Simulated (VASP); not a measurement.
# NaHF2 (R-3m) in VASP: further runs, part 2 of 3

VASP 6.6.1. Earlier steps stand in the parts before.

## 3. Single point, PBEsol+D3(BJ)

This run uses another cell than the first one, of 12.17 Å³/atom.

Contents of INCAR:

```
PREC     = Accurate       # precision mode
ENCUT    = 520            # plane-wave cutoff, eV
EDIFF    = 1E-6           # SCF threshold, eV
ISMEAR   = 0              # smearing method
SIGMA    = 0.05           # smearing width, eV
LREAL    = False          # projectors in reciprocal space
LASPH    = True           # aspherical terms in the spheres
NELM     = 80             # most SCF steps
ALGO     = Normal         # electronic algorithm
ISIF     = 2              # what is computed and relaxed
LWAVE    = False          # write WAVECAR
LCHARG   = False          # write CHGCAR
GGA      = PS             # functional
IVDW     = 12             # dispersion correction
NBANDS   = 19             # bands
```

Contents of KPOINTS:

```
Automatic mesh
0
Gamma
  9 9 9
```

Contents of POSCAR:

```
NaHF2
1.0
    1.7538500000      1.0125857696      4.5691544269
   -1.7538500000      1.0125857696      4.5691544269
    0.0000000000     -2.0251715392      4.5691544269
Na H F
1 1 2
Direct
    0.0000000000      0.0000000000      0.0000000000
    0.5000000000      0.5000000000      0.5000000000
    0.4168825606      0.4168825606      0.4168825606
    0.5831174394      0.5831174394      0.5831174394
```

Potentials or basis: VASP PAW PBE potentials, release 64 (Na_pv, H, F).

On the command line:

```
$ cat potpaw_PBE.64/Na_pv/POTCAR potpaw_PBE.64/H/POTCAR potpaw_PBE.64/F/POTCAR > POTCAR
$ mpirun -np 1 vasp_std > vasp.out
```

OUTCAR:

```text
PREC = Accurate
   ENCUT = 520
   EDIFF = 1E-6
   ISMEAR = 0
   LREAL = False
   LASPH = True
   NELM = 80
   ISIF = 2
   GGA = PS
   IVDW = 12
 IVDW          = 12

 ion  position               nearest neighbor table
   1  0.000  0.000  0.000-   4 2.33   3 2.33   4 2.33   4 2.33   3 2.33   3 2.33
   2  0.500  0.500  0.500-   3 1.14   4 1.14
   3  0.417  0.417  0.417-   2 1.14   1 2.33   1 2.33   1 2.33
   4  0.583  0.583  0.583-   2 1.14   1 2.33   1 2.33   1 2.33

  LATTYP: Found a trigonal (rhomboedric) cell.
 ALAT       =     4.9978487312
 COS(alpha) =     0.7537089245

  Lattice vectors:

 A1 = (   1.7538500000,   1.0125857696,   4.5691544269)
 A2 = (  -1.7538500000,   1.0125857696,   4.5691544269)
 A3 = (   0.0000000000,  -2.0251715392,   4.5691544269)

Analysis of symmetry for initial positions (statically):
=====================================================================
 Subroutine PRICEL returns:
 Original cell was already a primitive cell.

 Routine SETGRP: Setting up the symmetry group for a
 trigonal (rhombohedral) supercell.

 Subroutine GETGRP returns: Found 12 space group operations
 (whereof 12 operations were pure point group operations)
 out of a pool of 12 trial point group operations.

The static configuration has the point symmetry D_3d.

Analysis of symmetry for dynamics (positions and initial velocities):
=====================================================================
 Subroutine PRICEL returns:
 Original cell was already a primitive cell.

 Routine SETGRP: Setting up the symmetry group for a
 trigonal (rhombohedral) supercell.

 Subroutine GETGRP returns: Found 12 space group operations
 (whereof 12 operations were pure point group operations)
 out of a pool of 12 trial point group operations.

The dynamic configuration has the point symmetry D_3d.

 Subroutine INISYM returns: Found 12 space group operations
 (whereof 12 operations are pure point group operations),
 and found     1 'primitive' translations

----------------------------------------------------------------------------------------

                                     Primitive cell

  volume of cell :      48.6868

  direct lattice vectors                    reciprocal lattice vectors
     1.753850000  1.012585770  4.569154427     0.285087094  0.164595111  0.072952959
    -1.753850000  1.012585770  4.569154427    -0.285087094  0.164595111  0.072952959
     0.000000000 -2.025171539  4.569154427     0.000000000 -0.329190221  0.072952959

  length of vectors
     4.997848731  4.997848731  4.997848731     0.337177010  0.337177010  0.337177010

  position of ions in fractional coordinates (direct lattice)
     0.000000000  0.000000000  0.000000000
     0.500000000  0.500000000  0.500000000
     0.416882561  0.416882561  0.416882561
     0.583117439  0.583117439  0.583117439

  ion indices of the primitive-cell ions
   primitive index   ion index
                 1           1
                 2           2
                 3           3
                 4           4

----------------------------------------------------------------------------------------

 KPOINTS: Automatic mesh

Automatic generation of k-mesh.
 Grid dimensions read from file:
 generate k-points for:    9    9    9

 Generating k-lattice:

  Cartesian coordinates                     Fractional coordinates (reciprocal lattice)
     0.031676344  0.018288346  0.008105884     0.111111111 -0.000000000  0.000000000
    -0.031676344  0.018288346  0.008105884    -0.000000000  0.111111111  0.000000000
     0.000000000 -0.036576691  0.008105884     0.000000000  0.000000000  0.111111111

  Length of vectors
     0.037464112  0.037464112  0.037464112

  Shift w.r.t. Gamma in fractional coordinates (k-lattice)
     0.000000000  0.000000000  0.000000000

 Subroutine IBZKPT returns following result:
 ===========================================

 Found     85 irreducible k-points:

 Following reciprocal coordinates:
            Coordinates               Weight
  0.000000  0.000000  0.000000      1.000000
  0.111111  0.000000  0.000000      6.000000
  0.222222 -0.000000 -0.000000      6.000000
  0.333333 -0.000000  0.000000      6.000000
  0.444444 -0.000000 -0.000000      6.000000
  0.111111  0.111111  0.000000      6.000000
[... 16 lines left out ...]
 -0.333333  0.333333  0.000000      6.000000
  0.444444  0.444444 -0.000000      6.000000
 [... further k-points ...]
   k-points           NKPTS =     85   k-points in BZ     NKDIM =     85   number of bands    NBANDS=     19
   number of dos      NEDOS =    301   number of ions     NIONS =      4
   total plane-waves  NPLWV =  64000
   dimension x,y,z NGX =    40 NGY =   40 NGZ =   40
   dimension x,y,z NGXF=    80 NGYF=   80 NGZF=   80
   ions per type =               1   1   2
   NGX,Y,Z   is equivalent  to a cutoff of  13.31, 13.31, 13.31 a.u.
   NGXF,Y,Z  is equivalent  to a cutoff of  26.61, 26.61, 26.61 a.u.
 SYSTEM =  unknown system
   PREC   = accura    normal or accurate (medium, high low for compatibility)
   ISTART =      0    job   : 0-new  1-cont  2-samecut
   ICHARG =      2    charge: 1-file 2-atom 10-const
   ISPIN  =      1    spin polarized calculation?
   LNONCOLLINEAR =      F non collinear calculations
   LSORBIT =      F    spin-orbit coupling
   LASPH  =      T    aspherical Exc in radial PAW
   ENCUT  =  520.0 eV  38.22 Ry    6.18 a.u.   9.29  9.29  9.29*2*pi/ulx,y,z
   NELM   =     80;   NELMIN=  2; NELMDL= -5     # of ELM steps
   EDIFF  = 0.1E-05   stopping-criterion for ELM
   LREAL  =      F    real-space projection
[... 7 lines left out ...]
   TEBEG  =    0.0;   TEEND  =   0.0 temperature during run
   PSTRESS=    0.0 pullay stress
   NELECT =      22.0000    total number of electrons
   NUPDOWN=      -1.0000    fix difference up-down
   EMIN   =  10.00;   EMAX   =-10.00  energy-range for DOS
   EFERMI =   0.00;   METHOD = LEGACY
   ISMEAR =     0;   SIGMA  =   0.05  broadening in eV -4-tet -1-fermi 0-gaus
   EFERMI_NEDOS =   21; number of points for ismear=-14 and -15
   IALGO  =     38    algorithm
   IMIX   =      4    mixing-type and parameters
     AMIX     =   0.40;   BMIX     =  1.00
     AMIX_MAG =   1.60;   BMIX_MAG =  1.00
  volume/ion in A,a.u.               =      12.17        82.14
  Fermi-wavevector in a.u.,A,eV,Ry     =   1.256257  2.373982 21.472476  1.578182
  Thomas-Fermi vector in A             =   2.389974
   LORBIT       =      0    0 simple, 1 ext, 2 COOP (PROOUT), +10 PAW based schemes
   GGA     = PS    functional components
   LHFCALC =     F    Hartree Fock is set to
   AEXX    =    0.0000 exact exchange contribution
   IVDW    =    12    specifies the selected vdW correction
   LEPSILON=     F    determine dielectric tensor
   LRPA    =     F    only Hartree local field effects (RPA)
 non-spin polarized calculation
 Gauss-broadening in eV      SIGMA  =   0.05
  energy-cutoff  :      520.00
  volume of cell :       48.69
 maximum number of plane-waves:      1331
 NGX is ok and might be reduce to    40

 number of electron      22.0000000 magnetization

 Free energy of the ion-electron system (eV)
  ---------------------------------------------------
  ext. energy  EPLUGINS =         0.00000000
  ---------------------------------------------------
  free energy    TOTEN  =       -17.70152426 eV

  energy without entropy =      -17.70152426  energy(sigma->0) =      -17.70152426

 E-fermi :  -3.7893     XC(G=0):  -8.0973

 val. band max:       -4.0127131885   @ k =   0.4444   0.4444   0.4444
 cond. band min:       2.8275401839   @ k =   0.0000   0.0000   0.0000
 fundamental gap:      6.8402533724
 Fermi energy:        -3.7893397236

 k-point     1 :       0.0000    0.0000    0.0000
  band No.  band energies     occupation
      1     -24.3919      2.00000
      2     -23.2875      2.00000
      3     -22.3381      2.00000
      4     -22.3381      2.00000
      5     -22.1409      2.00000
      6      -8.9242      2.00000
[... 11 lines left out ...]
     18      16.7940      0.00000
     19      16.7940      0.00000
[... 485 lines left out ...]
 k-point    24 :       0.4444    0.4444   -0.0000
  band No.  band energies     occupation
      1     -24.2626      2.00000
      2     -23.3965      2.00000
      3     -22.3826      2.00000
      4     -22.3543      2.00000
      5     -22.0779      2.00000
      6      -8.4691      2.00000
[... 11 lines left out ...]
     18      15.7559      0.00000
     19      16.0987      0.00000

 [... further k-points ...]

------------------------ aborting loop because EDIFF is reached ----------------------------------------

 Edisp (eV)   -0.27295

 E8    (eV) :    -0.1629

  FORCE on cell =-STRESS in cart. coord.  units (eV):
  Direction    XX          YY          ZZ          XY          YZ          ZX
  --------------------------------------------------------------------------------------
  -------------------------------------------------------------------------------------
  Total      -0.50828    -0.50828    -0.05116     0.00000     0.00000     0.00000
  in kB     -16.72626   -16.72626    -1.68342     0.00000     0.00000     0.00000
  external pressure =      -11.71 kB  Pullay stress =        0.00 kB

 VOLUME and BASIS-vectors are now :
 -----------------------------------------------------------------------------
  energy-cutoff  :      520.00
  volume of cell :       48.69
      direct lattice vectors                 reciprocal lattice vectors
     1.753850000  1.012585770  4.569154427     0.285087094  0.164595111  0.072952959
    -1.753850000  1.012585770  4.569154427    -0.285087094  0.164595111  0.072952959
     0.000000000 -2.025171539  4.569154427     0.000000000 -0.329190221  0.072952959

 POSITION                                       TOTAL-FORCE (eV/Angst)
 -----------------------------------------------------------------------------------
      0.00000      0.00000      0.00000         0.000000     -0.000000      0.000000
      0.00000      0.00000      6.85373        -0.000000     -0.000000      0.000000
      0.00000      0.00000      5.71440         0.000000      0.000000     -0.166458
      0.00000      0.00000      7.99306         0.000000     -0.000000      0.166458
 -----------------------------------------------------------------------------------
    total drift:                               -0.000000     -0.000000     -0.000000

  FREE ENERGIE OF THE ION-ELECTRON SYSTEM (eV)
  ---------------------------------------------------
  free  energy   TOTEN  =       -17.9744751310 eV

  energy  without entropy=      -17.9744751310  energy(sigma->0) =      -17.97447513
```

Wall time 3.3 min (1 thread of Oxide Virtual Turin-like, shared host); peak memory 0.24 GiB.

What came out:

| Quantity | Value |
| --- | --- |
| Free energy | -17.9745 eV |
| Pressure | -1.2 GPa |
| Largest force | 0.166 eV/Å |
| Band gap on the k mesh | 6.84 eV (least direct gap 6.99 eV) |
| Dispersion energy per atom | -0.068 eV |

Forces in eV/Å, atoms in the order of the input:
```
Na   0.000  0.000  0.000
H    0.000  0.000  0.000
F    0.000  0.000 -0.166
F    0.000  0.000  0.166
```

Caveat: the PAW data sets were made with another functional, which shifts forces and pressure a little. PBEsol gaps usually lie below the measured ones, often by a third to a half.

## 4. Single point, PBEsol+D3(BJ)

This run uses another cell than the first one, of 12.35 Å³/atom.

Contents of INCAR:

```
PREC = Accurate
ENCUT = 520
EDIFF = 1E-7
ISMEAR = 0
SIGMA = 0.05
LREAL = F
LASPH = T
NELM = 100
ALGO = Normal
ISIF = 2
LWAVE = F
LCHARG = F
GGA = PS
IVDW = 12
NBANDS = 19
```

KPOINTS is that of step 3.

Contents of POSCAR:

```
NaHF2
1.0
    1.8338500000      1.0587737912      4.2401666667
   -1.8338500000      1.0587737912      4.2401666667
    0.0000000000     -2.1175475823      4.2401666667
Na H F
1 1 2
Direct
    0.0000000000      0.0000000000      0.0000000000
    0.5000000000      0.5000000000      0.5000000000
    0.4168825606      0.4168825606      0.4168825606
    0.5831174394      0.5831174394      0.5831174394
```

Potentials or basis: VASP PAW PBE potentials, release 64 (Na_pv, H, F).

On the command line:

```
$ cat potpaw_PBE.64/Na_pv/POTCAR potpaw_PBE.64/H/POTCAR potpaw_PBE.64/F/POTCAR > POTCAR
$ mpirun -np 1 vasp_std > vasp.out
```

OUTCAR:

```text
PREC = Accurate
   ENCUT = 520
   EDIFF = 1E-7
   ISMEAR = 0
   LREAL = F
   LASPH = T
   NELM = 100
   ISIF = 2
   GGA = PS
   IVDW = 12
 IVDW          = 12

 ion  position               nearest neighbor table
   1  0.000  0.000  0.000-
   2  0.500  0.500  0.500-   3 1.06   4 1.06
   3  0.417  0.417  0.417-   2 1.06
   4  0.583  0.583  0.583-   2 1.06

  LATTYP: Found a trigonal (rhomboedric) cell.
 ALAT       =     4.7395169717
 COS(alpha) =     0.7005740409

  Lattice vectors:

 A1 = (   1.8338500000,   1.0587737912,   4.2401666667)
 A2 = (  -1.8338500000,   1.0587737912,   4.2401666667)
 A3 = (   0.0000000000,  -2.1175475823,   4.2401666667)

Analysis of symmetry for initial positions (statically):
=====================================================================
 Subroutine PRICEL returns:
 Original cell was already a primitive cell.

 Routine SETGRP: Setting up the symmetry group for a
 trigonal (rhombohedral) supercell.

 Subroutine GETGRP returns: Found 12 space group operations
[... 166 lines left out ...]

  energy without entropy =      -17.40451193  energy(sigma->0) =      -17.40451193

 E-fermi :  -3.4937     XC(G=0):  -7.9568

 val. band max:       -3.8166244213   @ k =  -0.1111   0.1111   0.0000
 cond. band min:       2.7743713967   @ k =   0.0000   0.0000   0.0000
 fundamental gap:      6.5909958180
 Fermi energy:        -3.4936615695

 k-point     1 :       0.0000    0.0000    0.0000
  band No.  band energies     occupation
      1     -24.9488      2.00000
      2     -23.1570      2.00000
      3     -22.4900      2.00000
      4     -22.4900      2.00000
      5     -22.3282      2.00000
      6      -9.3023      2.00000
[... 505 lines left out ...]
      6      -8.8738      2.00000
[... 11 lines left out ...]
     18      16.1534      0.00000
     19      16.7085      0.00000

 [... further k-points ...]

------------------------ aborting loop because EDIFF is reached ----------------------------------------

 Edisp (eV)   -0.26811

 E8    (eV) :    -0.1598

  FORCE on cell =-STRESS in cart. coord.  units (eV):
  Direction    XX          YY          ZZ          XY          YZ          ZX
  --------------------------------------------------------------------------------------
  -------------------------------------------------------------------------------------
  Total      -1.01452    -1.01452     6.70342     0.00000     0.00000     0.00000
  in kB     -32.90546   -32.90546   217.42303     0.00000     0.00000     0.00000
  external pressure =       50.54 kB  Pullay stress =        0.00 kB

 VOLUME and BASIS-vectors are now :
 -----------------------------------------------------------------------------
  energy-cutoff  :      520.00
  volume of cell :       49.40
      direct lattice vectors                 reciprocal lattice vectors
     1.833850000  1.058773791  4.240166667     0.272650435  0.157414802  0.078613262
    -1.833850000  1.058773791  4.240166667    -0.272650435  0.157414802  0.078613262
     0.000000000 -2.117547582  4.240166667     0.000000000 -0.314829604  0.078613262

 POSITION                                       TOTAL-FORCE (eV/Angst)
 -----------------------------------------------------------------------------------
      0.00000      0.00000      0.00000         0.000000     -0.000000     -0.000000
      0.00000      0.00000      6.36025         0.000000      0.000000     -0.000000
      0.00000      0.00000      5.30295         0.000000     -0.000000     -3.191115
      0.00000      0.00000      7.41755         0.000000      0.000000      3.191115
 -----------------------------------------------------------------------------------
    total drift:                               -0.000000     -0.000000      0.000000

  FREE ENERGIE OF THE ION-ELECTRON SYSTEM (eV)
  ---------------------------------------------------
  free  energy   TOTEN  =       -17.6726208888 eV

  energy  without entropy=      -17.6726208888  energy(sigma->0) =      -17.67262089
```

Wall time 3.2 min (1 thread of Oxide Virtual Turin-like, shared host); peak memory 0.21 GiB.

Results:

| Quantity | Value |
| --- | --- |
| Free energy | -17.6726 eV |
| Pressure | 5.1 GPa |
| Largest force | 3.191 eV/Å |
| Band gap on the k mesh | 6.59 eV (least direct gap 6.60 eV) |
| Dispersion energy per atom | -0.067 eV |

Forces on the atoms (eV/Å):
```
Na   0.000  0.000  0.000
H    0.000  0.000  0.000
F    0.000  0.000 -3.191
F    0.000  0.000  3.191
```

Levels at points of the mesh, in eV from the valence-band top:
```tsv
k point	band 9	band 10	band 11	band 12	band 13	band 14
(0.00, 0.00, 0.00)	-0.42	-0.42	-0.01	6.59	13.54	15.01
```

Caveat: the stress differs along the axes, from -3 to 22 GPa; the PAW data sets were made with another functional, which shifts forces and pressure a little. PBEsol gaps usually lie below the measured ones, often by a third to a half.

## 5. Single point, PBEsol+D3(BJ)

This run uses another cell than the first one, of 12.46 Å³/atom.

Contents of INCAR:

```
ALGO = Normal
EDIFF = 1E-7
ENCUT = 520
GGA = PS
ISIF = 2
ISMEAR = 0
IVDW = 12
LASPH = T
LCHARG = F
LREAL = F
LWAVE = F
NBANDS = 19
NELM = 100
PREC = Accurate
SIGMA = 0.05
```

Contents of KPOINTS:

```
k-points
0
Gamma
  9 9 9
```

Contents of POSCAR:

```
NaHF2
1.0
    1.7138837399      0.9895112386      4.8981333333
   -1.7138837399      0.9895112386      4.8981333333
    0.0000000000     -1.9790224772      4.8981333333
Na H F
1 1 2
Direct
    0.0000000000      0.0000000000      0.0000000000
    0.5000000000      0.5000000000      0.5000000000
    0.4168825606      0.4168825606      0.4168825606
    0.5831174394      0.5831174394      0.5831174394
```

On the command line:

```
$ cat potpaw_PBE.64/Na_pv/POTCAR potpaw_PBE.64/H/POTCAR potpaw_PBE.64/F/POTCAR > POTCAR
$ mpirun -np 1 vasp_std > vasp.out
```

Run time: 3.4 min. Hardware: 1 thread of Oxide Virtual Turin-like, shared host; peak memory 0.24 GiB.

The run converged. Its results:

```
Free energy                : -17.8202 eV
Pressure                   : -5.9 GPa
Largest force              : 1.429 eV/Å
Band gap on the k mesh     : 6.60 eV (least direct gap 6.77 eV)
Dispersion energy per atom : -0.067 eV
```

Forces in eV/Å, atoms in the order of the input:
```
Na   0.000  0.000  0.000
H    0.000  0.000  0.000
F    0.000  0.000  1.429
F    0.000  0.000 -1.429
```

Stress tensor (GPa, compression positive):
```
 -1.14   0.00   0.00
  0.00  -1.14   0.00
  0.00   0.00 -15.43
```

Levels at points of the mesh, in eV from the valence-band top:
```
           k point  band 9  band 10  band 11  band 12  band 13  band 14
(0.00, 0.00, 0.00)   -0.33    -0.18    -0.18     6.60    12.65    13.48
```

Caveat: the stress differs along the axes, from -15 to -1 GPa; the PAW data sets were made with another functional, which shifts forces and pressure a little.

(Part 2 of 3 ends here.)
